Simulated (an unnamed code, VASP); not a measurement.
# CaYbS2: VASP beside the unnamed code

```
Ca Yb S
1.0
     3.99793    0.00000    0.00000
     0.00000    3.99793    0.00000
     0.00000    0.00000    5.65898
Ca Yb S
1 1 2
Direct
  0.50000 0.50000 0.50000
  0.00000 0.00000 0.00000
  0.00000 0.00000 0.50000
  0.50000 0.50000 0.00000
```

Change from the starting cell: species swapped into the LiSmS2 type (P4/mmm, No. 123).

Alike in both runs: functional PBE; k mesh 12 × 12 × 8; occupations gaussian, width 0.1 eV; no spin polarisation.

The unnamed code relaxed the structure, and its values are those at the end. VASP's run is a single point on that final structure, the one shown.

```csv
,VASP,unnamed code
version,VASP 6.6.1,unnamed code
potentials or method,"VASP PAW PBE potentials, release 64 (Ca_sv, Yb, S)","scalar-relativistic, plane waves, PAW"
plane-wave cutoff (eV),520,420
valence electrons in the cell,46,46
```

|  | VASP | unnamed code | unnamed code less VASP |
| --- | --- | --- | --- |
| gap on the k mesh at the Fermi level (eV) | none | none | - |
| pressure (GPa) | -1.7 | 0.0 | +1.64 |

A gap of «none» marks a metal or a gap that the smearing closes. With one functional, cell and mesh, what is left measures potentials, basis and numerics.

Spin-orbit coupling is off throughout.

Time and hardware:

- unnamed code: 116 s of wall time on 1 thread of an Arm Neoverse V2, started by `dft run input.yaml --threads 1 --pin off --max-ram 2048MiB --backend cpu --events-out ev --progress --plain --runs-dir out`.

Each run was timed once on a shared host, so it is rough. The unnamed code's time covers its whole relaxation, of 5 steps. The unnamed code was a development build. These times show the scale of the cost.
